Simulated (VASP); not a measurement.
# NiO (P4_2/mmc) in VASP: notebook

The runs below take NiO through relaxation of shape and atoms at fixed volume, with PBE.

Everything below comes from runs of VASP 6.6.1. Logs are shortened: lines on timing, memory, paths and dates and some standing lists are left out, and cuts for length are marked.

### Step 1. The cell of the first run

Symmetry: P4_2/mmc, No. 131, tetragonal system. The conventional cell has a = 2.858 Å, b = 2.858 Å, c = 5.059 Å, α = 90.00°, β = 90.00°, γ = 90.00°. Ni (site symmetry mmm) has 4 O at 1.91 Å within 2.5 Å. O (site symmetry -4m2) has 4 Ni at 1.91 Å and 2 O at 2.53 Å within 2.6 Å.

### Step 2. Relaxation of shape and atoms at fixed volume, PBE (10.33 Å³/atom)

Contents of INCAR:

```
ALGO = Normal
EDIFF = 1E-6
EDIFFG = -0.01
ENCUT = 600
GGA = PE
IBRION = 2
ISIF = 4
ISMEAR = 0
LASPH = True
LCHARG = False
LREAL = False
LWAVE = False
NELM = 80
NSW = 50
PREC = Accurate
SIGMA = 0.1
```

Contents of KPOINTS:

```
k-points
0
Gamma
  16 16 10
```

Contents of POSCAR:

```
NiO
1.0
    2.8582502775      0.0000000000      0.0000000000
    0.0000000000      2.8582502775      0.0000000000
    0.0000000000      0.0000000000      5.0593398992
Ni O
2 2
Direct
    0.0000000000      0.5000000000      0.5000000000
    0.5000000000      0.0000000000      0.0000000000
    0.0000000000      0.0000000000      0.2500000000
    0.0000000000      0.0000000000      0.7500000000
```

Potentials or basis: VASP PAW PBE potentials, release 64 (Ni, O).

Run with:

```bash
$ cat potpaw_PBE.64/Ni/POTCAR potpaw_PBE.64/O/POTCAR > POTCAR
$ mpirun -np 1 vasp_std > vasp.out
```

OUTCAR:

```text
EDIFF = 1E-6
   EDIFFG = -0.01
   ENCUT = 600
   GGA = PE
   IBRION = 2
   ISIF = 4
   ISMEAR = 0
   LASPH = True
   LREAL = False
   NELM = 80
   NSW = 50
   PREC = Accurate

 ion  position               nearest neighbor table
   1  0.000  0.500  0.500-   3 1.91   4 1.91   3 1.91   4 1.91
   2  0.500  0.000  0.000-   3 1.91   4 1.91   3 1.91   4 1.91
   3  0.000  0.000  0.250-   1 1.91   2 1.91   1 1.91   2 1.91
   4  0.000  0.000  0.750-   1 1.91   2 1.91   1 1.91   2 1.91

  LATTYP: Found a simple tetragonal cell.
 ALAT       =     2.8582502775
 C/A-ratio  =     1.7700828857

  Lattice vectors:

 A1 = (   2.8582502775,   0.0000000000,   0.0000000000)
 A2 = (   0.0000000000,   2.8582502775,   0.0000000000)
 A3 = (   0.0000000000,   0.0000000000,   5.0593398992)

Analysis of symmetry for initial positions (statically):
=====================================================================
 Subroutine PRICEL returns:
 Original cell was already a primitive cell.

 Routine SETGRP: Setting up the symmetry group for a
 simple tetragonal supercell.

 Subroutine GETGRP returns: Found 16 space group operations
 (whereof  8 operations were pure point group operations)
 out of a pool of 16 trial point group operations.

The static configuration has the point symmetry D_2h.
 The point group associated with its full space group is D_4h.

Analysis of symmetry for dynamics (positions and initial velocities):
=====================================================================
 Subroutine PRICEL returns:
 Original cell was already a primitive cell.

 Routine SETGRP: Setting up the symmetry group for a
 simple tetragonal supercell.

 Subroutine GETGRP returns: Found 16 space group operations
 (whereof  8 operations were pure point group operations)
 out of a pool of 16 trial point group operations.

The dynamic configuration has the point symmetry D_2h.
 The point group associated with its full space group is D_4h.

 Subroutine INISYM returns: Found 16 space group operations
 (whereof  8 operations are pure point group operations),
 and found     1 'primitive' translations

----------------------------------------------------------------------------------------

                                     Primitive cell

  volume of cell :      41.3328

  direct lattice vectors                    reciprocal lattice vectors
     2.858250277  0.000000000  0.000000000     0.349864394  0.000000000  0.000000000
     0.000000000  2.858250277  0.000000000     0.000000000  0.349864394  0.000000000
     0.000000000  0.000000000  5.059339899     0.000000000  0.000000000  0.197654243

  length of vectors
     2.858250277  2.858250277  5.059339899     0.349864394  0.349864394  0.197654243

  position of ions in fractional coordinates (direct lattice)
     0.000000000  0.500000000  0.500000000
     0.500000000  0.000000000  0.000000000
     0.000000000  0.000000000  0.250000000
     0.000000000  0.000000000  0.750000000

  ion indices of the primitive-cell ions
   primitive index   ion index
                 1           1
                 2           2
                 3           3
                 4           4

----------------------------------------------------------------------------------------

 KPOINTS: k-points

Automatic generation of k-mesh.
 Grid dimensions read from file:
 generate k-points for:   16   16   10

 Generating k-lattice:

  Cartesian coordinates                     Fractional coordinates (reciprocal lattice)
     0.021866525  0.000000000  0.000000000     0.062500000  0.000000000  0.000000000
     0.000000000  0.021866525  0.000000000     0.000000000  0.062500000  0.000000000
     0.000000000  0.000000000  0.019765424     0.000000000  0.000000000  0.100000000

  Length of vectors
     0.021866525  0.021866525  0.019765424

  Shift w.r.t. Gamma in fractional coordinates (k-lattice)
     0.000000000  0.000000000  0.000000000

 Subroutine IBZKPT returns following result:
 ===========================================

 Found    270 irreducible k-points:

 Following reciprocal coordinates:
            Coordinates               Weight
  0.000000  0.000000  0.000000      1.000000
  0.062500  0.000000  0.000000      4.000000
  0.125000  0.000000  0.000000      4.000000
  0.187500  0.000000  0.000000      4.000000
  0.250000  0.000000  0.000000      4.000000
  0.312500  0.000000  0.000000      4.000000
[... 16 lines left out ...]
  0.437500  0.125000  0.000000      8.000000
  0.500000  0.125000  0.000000      4.000000
 [... further k-points ...]
   k-points           NKPTS =    270   k-points in BZ     NKDIM =    270   number of bands    NBANDS=     20
   number of dos      NEDOS =    301   number of ions     NIONS =      4
   total plane-waves  NPLWV =  23040
   dimension x,y,z NGX =    24 NGY =   24 NGZ =   40
   dimension x,y,z NGXF=    48 NGYF=   48 NGZF=   80
   ions per type =               2   2
   NGX,Y,Z   is equivalent  to a cutoff of  13.96, 13.96, 13.14 a.u.
   NGXF,Y,Z  is equivalent  to a cutoff of  27.92, 27.92, 26.29 a.u.
 SYSTEM =  unknown system
   PREC   = accura    normal or accurate (medium, high low for compatibility)
   ISTART =      0    job   : 0-new  1-cont  2-samecut
   ICHARG =      2    charge: 1-file 2-atom 10-const
   ISPIN  =      1    spin polarized calculation?
   LNONCOLLINEAR =      F non collinear calculations
   LSORBIT =      F    spin-orbit coupling
   LASPH  =      T    aspherical Exc in radial PAW
   ENCUT  =  600.0 eV  44.10 Ry    6.64 a.u.   5.71  5.71 10.10*2*pi/ulx,y,z
   NELM   =     80;   NELMIN=  2; NELMDL= -5     # of ELM steps
   EDIFF  = 0.1E-05   stopping-criterion for ELM
   LREAL  =      F    real-space projection
   EDIFFG = -.1E-01   stopping-criterion for IOM
   NSW    =     50    number of steps for IOM
   IBRION =      2    ionic relax: 0-MD 1-quasi-New 2-CG
   NFREE  =      1    steps in history (QN), initial steepest desc. (CG)
   ISIF   =      4    stress and relaxation
   ISYM   =      2    0-nonsym 1-usesym 2-fastsym
   POTIM  = 0.5000    time-step for ionic-motion
   TEBEG  =    0.0;   TEEND  =   0.0 temperature during run
   PSTRESS=    0.0 pullay stress
   NELECT =      32.0000    total number of electrons
   NUPDOWN=      -1.0000    fix difference up-down
   EMIN   =  10.00;   EMAX   =-10.00  energy-range for DOS
   EFERMI =   0.00;   METHOD = LEGACY
   ISMEAR =     0;   SIGMA  =   0.10  broadening in eV -4-tet -1-fermi 0-gaus
   EFERMI_NEDOS =   21; number of points for ismear=-14 and -15
   IALGO  =     38    algorithm
   IMIX   =      4    mixing-type and parameters
     AMIX     =   0.40;   BMIX     =  1.00
     AMIX_MAG =   1.60;   BMIX_MAG =  1.00
  volume/ion in A,a.u.               =      10.33        69.73
  Fermi-wavevector in a.u.,A,eV,Ry     =   1.503234  2.840701 30.745270  2.259714
  Thomas-Fermi vector in A             =   2.614371
   LORBIT       =      0    0 simple, 1 ext, 2 COOP (PROOUT), +10 PAW based schemes
   GGA     = PE    functional components
   LHFCALC =     F    Hartree Fock is set to
   AEXX    =    0.0000 exact exchange contribution
   IVDW    =     0    specifies the selected vdW correction
   LEPSILON=     F    determine dielectric tensor
   LRPA    =     F    only Hartree local field effects (RPA)
 conjugate gradient relaxation of ions
 non-spin polarized calculation
 Gauss-broadening in eV      SIGMA  =   0.10
  energy-cutoff  :      600.00
  volume of cell :       41.33
 maximum number of plane-waves:      1408
 NGX is ok and might be reduce to    24
   NGX = 11   NGY = 11   NGZ = 21

--------------------------------------- Ionic step        1  -------------------------------------------

 number of electron      32.0000014 magnetization

 Free energy of the ion-electron system (eV)
  ---------------------------------------------------
  ext. energy  EPLUGINS =         0.00000000
  ---------------------------------------------------
  free energy    TOTEN  =       -24.25900728 eV

  energy without entropy =      -24.24870870  energy(sigma->0) =      -24.25385799

------------------------ aborting loop because EDIFF is reached ----------------------------------------

  FORCE on cell =-STRESS in cart. coord.  units (eV):
  Direction    XX          YY          ZZ          XY          YZ          ZX
  --------------------------------------------------------------------------------------
  -------------------------------------------------------------------------------------
  Total       -1.1745580     -1.1745580     -1.5504211      0.0000000      0.0000000      0.0000000
  in kB      -45.5292712    -45.5292712    -60.0988110      0.0000000      0.0000000      0.0000000
  external PRESSURE =     -50.3857845 kB  Pullay stress =       0.0000000 kB

 VOLUME and BASIS-vectors are now :
 -----------------------------------------------------------------------------
  energy-cutoff  :      600.00
  volume of cell :       41.33
      direct lattice vectors                 reciprocal lattice vectors
     2.858250277  0.000000000  0.000000000     0.349864394  0.000000000  0.000000000
     0.000000000  2.858250277  0.000000000     0.000000000  0.349864394  0.000000000
     0.000000000  0.000000000  5.059339899     0.000000000  0.000000000  0.197654243
[... 39 lines left out ...]
 POSITION                                       TOTAL-FORCE (eV/Angst)
 -----------------------------------------------------------------------------------
      0.00000      1.43129      2.52203        -0.000000     -0.000000      0.000000
      1.43129      2.86258      0.00000        -0.000000     -0.000000      0.000000
      0.00000      0.00000      1.26102        -0.000000      0.000000     -0.000000
      2.86258      2.86258      3.78305         0.000000     -0.000000     -0.000000
 -----------------------------------------------------------------------------------
    total drift:                                0.000000     -0.000000     -0.000000

  FREE ENERGIE OF THE ION-ELECTRON SYSTEM (eV)
  ---------------------------------------------------
  free  energy   TOTEN  =       -24.2598293574 eV

  energy  without entropy=      -24.2496588109  energy(sigma->0) =      -24.25474408

--------------------------------------- Ionic step        3  -------------------------------------------

 number of electron      32.0000009 magnetization

 Free energy of the ion-electron system (eV)
  ---------------------------------------------------
  ext. energy  EPLUGINS =         0.00000000
  ---------------------------------------------------
  free energy    TOTEN  =       -24.25996509 eV

  energy without entropy =      -24.24985311  energy(sigma->0) =      -24.25490910

 E-fermi :   6.2015     XC(G=0): -11.7544

 val. band max:        6.1967111846   @ k =   0.5000   0.4375   0.2000
 cond. band min:       6.2047270071   @ k =   0.5000   0.5000   0.5000
 fundamental gap:      0.0080158225
 Fermi energy:         6.2015336353

 k-point     1 :       0.0000    0.0000    0.0000
  band No.  band energies     occupation
      1     -14.3215      2.00000
      2     -12.8708      2.00000
      3      -2.4602      2.00000
      4       0.4881      2.00000
      5       0.4881      2.00000
      6       2.3386      2.00000
[... 12 lines left out ...]
     19       8.8048      0.00000
     20      12.7508      0.00000
[... 507 lines left out ...]
 k-point    24 :       0.5000    0.1250    0.0000
  band No.  band energies     occupation
      1     -13.5714      2.00000
      2     -12.7219      2.00000
      3      -1.2564      2.00000
      4      -1.1620      2.00000
      5       0.3632      2.00000
      6       0.6649      2.00000
[... 12 lines left out ...]
     19      10.7108      0.00000
     20      12.7528      0.00000

 [... further k-points ...]

------------------------ aborting loop because EDIFF is reached ----------------------------------------

  FORCE on cell =-STRESS in cart. coord.  units (eV):
  Direction    XX          YY          ZZ          XY          YZ          ZX
  --------------------------------------------------------------------------------------
  -------------------------------------------------------------------------------------
  Total       -1.2111192     -1.2111192     -1.2516716     -0.0000000      0.0000000      0.0000000
  in kB      -46.9464880    -46.9464880    -48.5184179     -0.0000000      0.0000000      0.0000000
  external PRESSURE =     -47.4704646 kB  Pullay stress =       0.0000000 kB

 VOLUME and BASIS-vectors are now :
 -----------------------------------------------------------------------------
  energy-cutoff  :      600.00
  volume of cell :       41.33
      direct lattice vectors                 reciprocal lattice vectors
     2.864620924  0.000000000  0.000000000     0.349086328 -0.000000000  0.000000000
     0.000000000  2.864620924  0.000000000     0.000000000  0.349086328  0.000000000
     0.000000000  0.000000000  5.036861932     0.000000000  0.000000000  0.198536314

 POSITION                                       TOTAL-FORCE (eV/Angst)
 -----------------------------------------------------------------------------------
      0.00000      1.43231      2.51843         0.000000      0.000000     -0.000000
      1.43231      0.00000      0.00000         0.000000      0.000000     -0.000000
      0.00000      0.00000      1.25922         0.000000      0.000000      0.000000
      0.00000      0.00000      3.77765        -0.000000     -0.000000      0.000000
 -----------------------------------------------------------------------------------
    total drift:                                0.000000      0.000000     -0.000000

  FREE ENERGIE OF THE ION-ELECTRON SYSTEM (eV)
  ---------------------------------------------------
  free  energy   TOTEN  =       -24.2599650933 eV

  energy  without entropy=      -24.2498531078  energy(sigma->0) =      -24.25490910

 reached required accuracy - stopping structural energy minimisation
```

Wall time 3.3 min (1 thread of Intel Xeon Platinum 8559C (Emerald Rapids), shared host); peak memory 0.36 GiB.

Results:

| Quantity | Value |
| --- | --- |
| Free energy | -24.2600 eV |
| Energy gained by relaxing | 0.2 meV/atom |
| Ionic steps | 3 |
| Pressure after relaxing | -4.7 GPa |
| Band gap on the k mesh | zero (bands 16 and 17 overlap by 0.35 eV) |

Stress tensor (GPa, compression positive):
```
-4.69  0.00  0.00
 0.00 -4.69  0.00
 0.00  0.00 -4.85
```

Step by step:
| step | energy change (eV) | largest force (eV/Å) | pressure (GPa) | volume (Å³) |
| --- | --- | --- | --- | --- |
| 1 | 0.0000 | 0.0000 | -5.04 | 41.33 |
| 2 | -0.0008 | 0.0000 | -4.85 | 41.33 |
| 3 | -0.0010 | 0.0000 | -4.75 | 41.33 |

Final structure:
```
CELL_PARAMETERS angstrom
2.86462 0.00000 0.00000
0.00000 2.86462 0.00000
0.00000 0.00000 5.03686
ATOMIC_POSITIONS crystal
Ni 0.00000 0.50000 0.50000
Ni 0.50000 0.00000 0.00000
O 0.00000 0.00000 0.25000
O 0.00000 0.00000 0.75000
```

Levels at points of the mesh, in eV from the Fermi level:
| k point | band 14 | band 15 | band 16 | band 17 | band 18 | band 19 |
| --- | --- | --- | --- | --- | --- | --- |
| (0.00, 0.00, 0.00) | -1.14 | -1.01 | -1.00 | 1.49 | 1.49 | 2.60 |
| (0.50, 0.00, 0.00) | -0.81 | -0.57 | -0.14 | 0.95 | 1.16 | 4.32 |
| (0.50, 0.50, 0.00) | -1.16 | -0.54 | 0.20 | 0.20 | 1.87 | 2.51 |
| (0.00, 0.00, 0.50) | -1.08 | -0.51 | -0.51 | 0.83 | 0.83 | 4.44 |
| (0.50, 0.00, 0.50) | -1.09 | -0.89 | -0.37 | 0.88 | 1.53 | 4.73 |
| (0.50, 0.50, 0.50) | -0.96 | 0.00 | 0.00 | 0.41 | 0.41 | 4.68 |

Caveat: the run has no spin polarisation; semilocal functionals often make such compounds metallic where correlation or magnetic order opens a gap, which also shifts bond lengths. Spin polarisation is off, so any magnetic state and its effect on volume and gap are missing.

[end of part 1 of 2]
